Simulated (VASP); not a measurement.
# WSeS in VASP: single point with PBEsol

Aim: the single point of WSeS with PBEsol.

Everything below comes from runs of VASP 6.6.1. Logs are shortened: lines on timing, memory, paths and dates and some standing lists are left out, and cuts for length are marked.

## (1) The cell of the first run

The cell holds a slab with vacuum, 3 atoms: a = 3.238 Å, b = 3.238 Å, c = 24.520 Å, α = 90.00°, β = 90.00°, γ = 120.00°.

## (2) Single point, PBEsol

File INCAR:

```
SYSTEM = WSeS
PREC = Accurate ; ENCUT = 400
EDIFF = 1E-6 ; ISMEAR = 0
SIGMA = 0.04 ; LREAL = .FALSE.
LASPH = .TRUE. ; NELM = 120
ALGO = Normal ; ISIF = 2
LWAVE = .FALSE. ; LCHARG = .FALSE.
LDIPOL = .TRUE. ; IDIPOL = 3
DIPOL = 0.5 0.5 0.618 ; GGA = PS
NBANDS = 20 ; GGA_COMPAT = .FALSE.
NELMDL = -8
```

File KPOINTS:

```
regular mesh
0
G
  12 12 1
  0 0 0
```

File POSCAR:

```
WSeS
1.0
    3.2376259060      0.0000000000      0.0000000000
   -1.6188129530      2.8038662825      0.0000000000
    0.0000000000      0.0000000000     24.5200000000
S W Se
1 1 1
Direct
    0.0000000000      0.0000000000      0.5540421613
    0.3333333333      0.6666666667      0.6157424103
    0.0000000000      0.0000000000      0.6848536992
```

Potentials or basis: VASP PAW PBE potentials, release 64 (S, W_sv, Se).

On the command line:

```console
cat potpaw_PBE.64/S/POTCAR potpaw_PBE.64/W_sv/POTCAR potpaw_PBE.64/Se/POTCAR > POTCAR
mpirun -np 1 vasp_std > vasp.out
```

OUTCAR:

```text
SYSTEM = WSeS
   PREC = Accurate
   ENCUT = 400
   EDIFF = 1E-6
   ISMEAR = 0
   LREAL = .FALSE.
   LASPH = .TRUE.
   NELM = 120
   ISIF = 2
   GGA = PS
   NELMDL = -8

 ion  position               nearest neighbor table
   1  0.000  0.000  0.554-   2 2.40   2 2.40   2 2.40
   2  0.333  0.667  0.616-   1 2.40   1 2.40   1 2.40   3 2.52   3 2.52   3 2.52
   3  0.000  0.000  0.685-   2 2.52   2 2.52   2 2.52

  LATTYP: Found a hexagonal cell.
 ALAT       =     3.2376259060
 C/A-ratio  =     7.5734506431

  Lattice vectors:

 A1 = (   3.2376259060,   0.0000000000,   0.0000000000)
 A2 = (  -1.6188129530,   2.8038662825,   0.0000000000)
 A3 = (   0.0000000000,   0.0000000000,  24.5200000000)

Analysis of symmetry for initial positions (statically):
=====================================================================
 Subroutine PRICEL returns:
 Original cell was already a primitive cell.

 Routine SETGRP: Setting up the symmetry group for a
 hexagonal supercell.

 Subroutine GETGRP returns: Found  6 space group operations
 (whereof  6 operations were pure point group operations)
 out of a pool of 24 trial point group operations.

The static configuration has the point symmetry C_3v.

Analysis of symmetry for dynamics (positions and initial velocities):
=====================================================================
 Subroutine PRICEL returns:
 Original cell was already a primitive cell.

 Routine SETGRP: Setting up the symmetry group for a
 hexagonal supercell.

 Subroutine GETGRP returns: Found  6 space group operations
 (whereof  6 operations were pure point group operations)
 out of a pool of 24 trial point group operations.

The dynamic configuration has the point symmetry C_3v.

 Subroutine INISYM returns: Found  6 space group operations
 (whereof  6 operations are pure point group operations),
 and found     1 'primitive' translations

----------------------------------------------------------------------------------------

                                     Primitive cell

  volume of cell :     222.5894

  direct lattice vectors                    reciprocal lattice vectors
     3.237625906  0.000000000  0.000000000     0.308868297  0.178325194  0.000000000
    -1.618812953  2.803866283  0.000000000     0.000000000  0.356650389  0.000000000
     0.000000000  0.000000000 24.520000000     0.000000000  0.000000000  0.040783034

  length of vectors
     3.237625906  3.237625906 24.520000000     0.356650389  0.356650389  0.040783034

  position of ions in fractional coordinates (direct lattice)
     0.000000000  0.000000000  0.554042161
     0.333333333  0.666666667  0.615742410
     0.000000000  0.000000000  0.684853699

  ion indices of the primitive-cell ions
   primitive index   ion index
                 1           1
                 2           2
                 3           3

----------------------------------------------------------------------------------------

 KPOINTS: regular mesh

Automatic generation of k-mesh.
 Grid dimensions read from file:
 generate k-points for:   12   12    1

 Generating k-lattice:

  Cartesian coordinates                     Fractional coordinates (reciprocal lattice)
     0.025739025  0.014860433  0.000000000     0.083333333  0.000000000  0.000000000
     0.000000000  0.029720866  0.000000000     0.000000000  0.083333333  0.000000000
     0.000000000  0.000000000  0.040783034     0.000000000  0.000000000  1.000000000

  Length of vectors
     0.029720866  0.029720866  0.040783034

  Shift w.r.t. Gamma in fractional coordinates (k-lattice)
     0.000000000  0.000000000  0.000000000

 Subroutine IBZKPT returns following result:
 ===========================================

 Found     19 irreducible k-points:

 Following reciprocal coordinates:
            Coordinates               Weight
  0.000000  0.000000  0.000000      1.000000
  0.083333 -0.000000  0.000000      6.000000
  0.166667  0.000000  0.000000      6.000000
  0.250000  0.000000  0.000000      6.000000
  0.333333  0.000000  0.000000      6.000000
  0.416667  0.000000  0.000000      6.000000
[... 11 lines left out ...]
  0.333333  0.250000  0.000000     12.000000
  0.333333  0.333333  0.000000      2.000000
   k-points           NKPTS =     19   k-points in BZ     NKDIM =     19   number of bands    NBANDS=     20
   number of dos      NEDOS =    301   number of ions     NIONS =      3
   total plane-waves  NPLWV =  92160
   dimension x,y,z NGX =    24 NGY =   24 NGZ =  160
   dimension x,y,z NGXF=    48 NGYF=   48 NGZF=  320
   ions per type =               1   1   1
   NGX,Y,Z   is equivalent  to a cutoff of  12.32, 12.32, 10.85 a.u.
   NGXF,Y,Z  is equivalent  to a cutoff of  24.65, 24.65, 21.70 a.u.
 SYSTEM =  WSeS
   PREC   = accura    normal or accurate (medium, high low for compatibility)
   ISTART =      0    job   : 0-new  1-cont  2-samecut
   ICHARG =      2    charge: 1-file 2-atom 10-const
   ISPIN  =      1    spin polarized calculation?
   LNONCOLLINEAR =      F non collinear calculations
   LSORBIT =      F    spin-orbit coupling
   LASPH  =      T    aspherical Exc in radial PAW
   ENCUT  =  400.0 eV  29.40 Ry    5.42 a.u.   5.28  5.28 39.99*2*pi/ulx,y,z
   NELM   =    120;   NELMIN=  2; NELMDL= -8     # of ELM steps
   EDIFF  = 0.1E-05   stopping-criterion for ELM
   LREAL  =      F    real-space projection
   EDIFFG = 0.1E-04   stopping-criterion for IOM
   NSW    =      0    number of steps for IOM
   IBRION =     -1    ionic relax: 0-MD 1-quasi-New 2-CG
   NFREE  =      0    steps in history (QN), initial steepest desc. (CG)
   ISIF   =      2    stress and relaxation
   ISYM   =      2    0-nonsym 1-usesym 2-fastsym
   POTIM  = 0.5000    time-step for ionic-motion
   TEBEG  =    0.0;   TEEND  =   0.0 temperature during run
   PSTRESS=    0.0 pullay stress
   NELECT =      26.0000    total number of electrons
   NUPDOWN=      -1.0000    fix difference up-down
   EMIN   =  10.00;   EMAX   =-10.00  energy-range for DOS
   EFERMI =   0.00;   METHOD = LEGACY
   ISMEAR =     0;   SIGMA  =   0.04  broadening in eV -4-tet -1-fermi 0-gaus
   EFERMI_NEDOS =   21; number of points for ismear=-14 and -15
   IALGO  =     38    algorithm
   IMIX   =      4    mixing-type and parameters
     AMIX     =   0.40;   BMIX     =  1.00
     AMIX_MAG =   1.60;   BMIX_MAG =  1.00
  volume/ion in A,a.u.               =      74.20       500.70
  Fermi-wavevector in a.u.,A,eV,Ry     =   0.800260  1.512272  8.713391  0.640416
  Thomas-Fermi vector in A             =   1.907522
   LORBIT       =      0    0 simple, 1 ext, 2 COOP (PROOUT), +10 PAW based schemes
   GGA     = PS    functional components
   LHFCALC =     F    Hartree Fock is set to
   AEXX    =    0.0000 exact exchange contribution
   IVDW    =     0    specifies the selected vdW correction
   LEPSILON=     F    determine dielectric tensor
   LRPA    =     F    only Hartree local field effects (RPA)
 non-spin polarized calculation
 Gauss-broadening in eV      SIGMA  =   0.04
  energy-cutoff  :      400.00
  volume of cell :      222.59
 maximum number of plane-waves:      4069
 NGX is ok and might be reduce to    24
   NGX = 11   NGY = 11   NGZ = 79

 dipolmoment           0.000000      0.000000      0.000016 electrons x Angstroem

 number of electron      26.0000004 magnetization

 dipolmoment           0.000000      0.000000     -0.033859 electrons x Angstroem

 Free energy of the ion-electron system (eV)
  ---------------------------------------------------
  ext. energy  EPLUGINS =         0.00000000
  ---------------------------------------------------
  free energy    TOTEN  =       -24.20454361 eV

  energy without entropy =      -24.20454361  energy(sigma->0) =      -24.20454361

 E-fermi :  -2.1848     XC(G=0):  -3.2213

 val. band max:       -2.4917939722   @ k =   0.0000   0.0000   0.0000
 cond. band min:      -0.8119850085   @ k =   0.3333   0.3333   0.0000
 fundamental gap:      1.6798089637
 Fermi energy:        -2.1847803962

 k-point     1 :       0.0000    0.0000    0.0000
  band No.  band energies     occupation
      1     -76.4141      2.00000
      2     -40.6669      2.00000
      3     -40.5261      2.00000
      4     -40.5261      2.00000
      5     -17.3349      2.00000
      6     -15.7456      2.00000
[... 12 lines left out ...]
     19       2.7268      0.00000
     20       3.0165      0.00000

 k-point     2 :       0.0833   -0.0000    0.0000
  band No.  band energies     occupation
      1     -76.4132      2.00000
      2     -40.6633      2.00000
      3     -40.5454      2.00000
      4     -40.5306      2.00000
      5     -17.2244      2.00000
      6     -15.6978      2.00000
[... 12 lines left out ...]
     19       3.0254      0.00000
     20       3.1536      0.00000

 k-point     3 :       0.1667    0.0000    0.0000
  band No.  band energies     occupation
      1     -76.4108      2.00000
      2     -40.6536      2.00000
      3     -40.5976      2.00000
      4     -40.5428      2.00000
      5     -16.9082      2.00000
      6     -15.5624      2.00000
[... 12 lines left out ...]
     19       3.5190      0.00000
     20       3.5676      0.00000

 k-point     4 :       0.2500    0.0000    0.0000
  band No.  band energies     occupation
      1     -76.4075      2.00000
      2     -40.6683      2.00000
      3     -40.6402      2.00000
      4     -40.5595      2.00000
      5     -16.4343      2.00000
      6     -15.3633      2.00000
[... 12 lines left out ...]
     19       4.0724      0.00000
     20       4.2092      0.00000

 k-point     5 :       0.3333    0.0000    0.0000
  band No.  band energies     occupation
      1     -76.4042      2.00000
      2     -40.7380      2.00000
      3     -40.6269      2.00000
      4     -40.5761      2.00000
      5     -15.8916      2.00000
      6     -15.1442      2.00000
[... 12 lines left out ...]
     19       4.3525      0.00000
     20       4.7628      0.00000

 k-point     6 :       0.4167    0.0000    0.0000
  band No.  band energies     occupation
      1     -76.4018      2.00000
      2     -40.7884      2.00000
      3     -40.6171      2.00000
      4     -40.5882      2.00000
      5     -15.4278      2.00000
      6     -14.9670      2.00000
[... 12 lines left out ...]
     19       4.7110      0.00000
     20       4.9777      0.00000

 k-point     7 :       0.5000    0.0000    0.0000
  band No.  band energies     occupation
      1     -76.4009      2.00000
      2     -40.8068      2.00000
      3     -40.6135      2.00000
      4     -40.5926      2.00000
      5     -15.2379      2.00000
      6     -14.8972      2.00000
[... 12 lines left out ...]
     19       4.9368      0.00000
     20       5.1461      0.00000
[... 162 lines left out ...]
 k-point    15 :       0.3333    0.1667    0.0000
  band No.  band energies     occupation
      1     -76.4009      2.00000
      2     -40.7718      2.00000
      3     -40.6287      2.00000
      4     -40.6135      2.00000
      5     -15.2659      2.00000
      6     -14.8848      2.00000
[... 12 lines left out ...]
     19       5.3468      0.00000
     20       5.8978      0.00000

 k-point    16 :       0.4167    0.1667    0.0000
  band No.  band energies     occupation
      1     -76.4001      2.00000
      2     -40.7840      2.00000
      3     -40.6364      2.00000
      4     -40.6104      2.00000
      5     -15.0994      2.00000
      6     -14.8190      2.00000
[... 12 lines left out ...]
     19       5.8193      0.00000
     20       6.3237      0.00000

 k-point    17 :       0.2500    0.2500    0.0000
  band No.  band energies     occupation
      1     -76.4009      2.00000
      2     -40.7552      2.00000
      3     -40.6457      2.00000
      4     -40.6135      2.00000
      5     -15.2750      2.00000
      6     -14.8807      2.00000
[... 12 lines left out ...]
     19       5.3289      0.00000
     20       5.6722      0.00000

 k-point    18 :       0.3333    0.2500    0.0000
  band No.  band energies     occupation
      1     -76.3997      2.00000
      2     -40.7587      2.00000
      3     -40.6738      2.00000
      4     -40.6087      2.00000
      5     -15.0190      2.00000
      6     -14.7716      2.00000
[... 12 lines left out ...]
     19       4.9945      0.00000
     20       6.3792      0.00000

 k-point    19 :       0.3333    0.3333    0.0000
  band No.  band energies     occupation
      1     -76.3992      2.00000
      2     -40.7371      2.00000
      3     -40.7072      2.00000
      4     -40.6069      2.00000
      5     -14.9270      2.00000
      6     -14.7266      2.00000
[... 12 lines left out ...]
     19       4.3156      0.00000
     20       6.6862      0.00000

------------------------ aborting loop because EDIFF is reached ----------------------------------------

 vacuum level on the upper side and lower side of the slab       (xc-potential included)        -0.335         0.324

  FORCE on cell =-STRESS in cart. coord.  units (eV):
  Direction    XX          YY          ZZ          XY          YZ          ZX
  --------------------------------------------------------------------------------------
  -------------------------------------------------------------------------------------
  Total       -0.6898816     -0.6898816      0.3898413     -0.0000000     -0.0000000     -0.0000000
  in kB       -4.9657025     -4.9657025      2.8060412     -0.0000000     -0.0000000     -0.0000000
  external PRESSURE =      -2.3751213 kB  Pullay stress =       0.0000000 kB

 VOLUME and BASIS-vectors are now :
 -----------------------------------------------------------------------------
  energy-cutoff  :      400.00
  volume of cell :      222.59
      direct lattice vectors                 reciprocal lattice vectors
     3.237625906  0.000000000  0.000000000     0.308868297  0.178325194  0.000000000
    -1.618812953  2.803866283  0.000000000     0.000000000  0.356650389  0.000000000
     0.000000000  0.000000000 24.520000000     0.000000000  0.000000000  0.040783034

 POSITION                                       TOTAL-FORCE (eV/Angst)
 -----------------------------------------------------------------------------------
      0.00000      0.00000     13.58511        -0.000000      0.000000     -0.186971
     -0.00000      1.86924     15.09800        -0.000000     -0.000000      0.108249
      0.00000      0.00000     16.79261         0.000000      0.000000      0.078722
 -----------------------------------------------------------------------------------
    total drift:                                0.000000     -0.000000     -0.000096

  FREE ENERGIE OF THE ION-ELECTRON SYSTEM (eV)
  ---------------------------------------------------
  free  energy   TOTEN  =       -24.2045436065 eV

  energy  without entropy=      -24.2045436065  energy(sigma->0) =      -24.20454361

 vacuum level on the upper side and lower side of the slab         2.612         3.323
```

It took 1.8 min on 1 thread of Intel Xeon 8481C, shared host; peak memory 0.31 GiB.

What came out:

| Quantity | Value |
| --- | --- |
| Free energy | -24.2045 eV |
| Largest force | 0.187 eV/Å |
| Band gap on the k mesh | 1.68 eV (least direct gap 1.69 eV) |

Forces in eV/Å, atoms in the order of the input:
```
S    0.000  0.000 -0.187
W    0.000  0.000  0.108
Se   0.000  0.000  0.079
```

Caveat: the PAW data sets were made with another functional, which shifts forces and pressure a little; spin-orbit coupling is left out, which moves the levels of the heavy elements.
